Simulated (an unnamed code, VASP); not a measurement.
# Two plane-wave programs on Ca4As3

```
CELL_PARAMETERS angstrom
5.79321 0.00000 0.00000
-2.89660 5.01707 0.00000
0.00000 0.00000 6.80522
ATOMIC_POSITIONS crystal
Ca 0.33333 0.66667 0.77719
Ca 0.33333 0.66667 0.22281
Ca 0.66667 0.33333 0.22281
Ca 0.66667 0.33333 0.77719
As 0.65583 0.00000 0.00000
As 0.00000 0.65583 0.00000
As 0.34417 0.34417 0.00000
```

Alike in both runs: task relaxation of cell and atoms; functional PBE; k mesh 3 × 3 × 4; occupations gaussian, width 0.1 eV; no spin polarisation.

```csv
,VASP,unnamed code
version,VASP 6.6.1,unnamed code
potentials or method,"VASP PAW PBE potentials, release 64 (Ca_sv, As), cutoff 600 eV","scalar-relativistic, plane waves, PAW"
valence electrons in the cell,55,85
```

|  | VASP | unnamed code | unnamed code less VASP |
| --- | --- | --- | --- |
| gap on the k mesh at the Fermi level, each at its own relaxed structure (eV) | none | none | - |
| relaxed volume (Å³/atom) | 37.52 | 36.82 | -0.695 |
| relaxed cell length with the largest relative difference (Å) | 6.339 | 6.289 | -0.0501 |

A gap of «none» marks a metal or a gap that the smearing closes. VASP's potentials hold 55 valence electrons a cell and the unnamed code's 85, so a difference there can come from the potentials and not from the codes.

The k mesh is coarse, so the values compare programs but aren't converged. Noted on VASP's run: the volume moved by over 15 %.

Cost of the runs:

|  | VASP | unnamed code |
| --- | --- | --- |
| wall time | not given | 166 s |
| run on | 1 core | 1 thread |
| processor | Intel Xeon 6975P-C (Granite Rapids) | Intel Xeon at 2.5 GHz (Skylake/Cascade Lake) |
| launch command | `mpirun -np 1 vasp_std > vasp.out` | `dft run input.yaml --threads 1 --pin off --max-ram 2560MiB --backend cpu --events-out ev --progress --plain --runs-dir out` |

Each time is that of a single run on a shared host, so it is rough. The unnamed code's time covers its whole relaxation, of 8 steps. The unnamed code was a development build. These times show the scale of the cost.
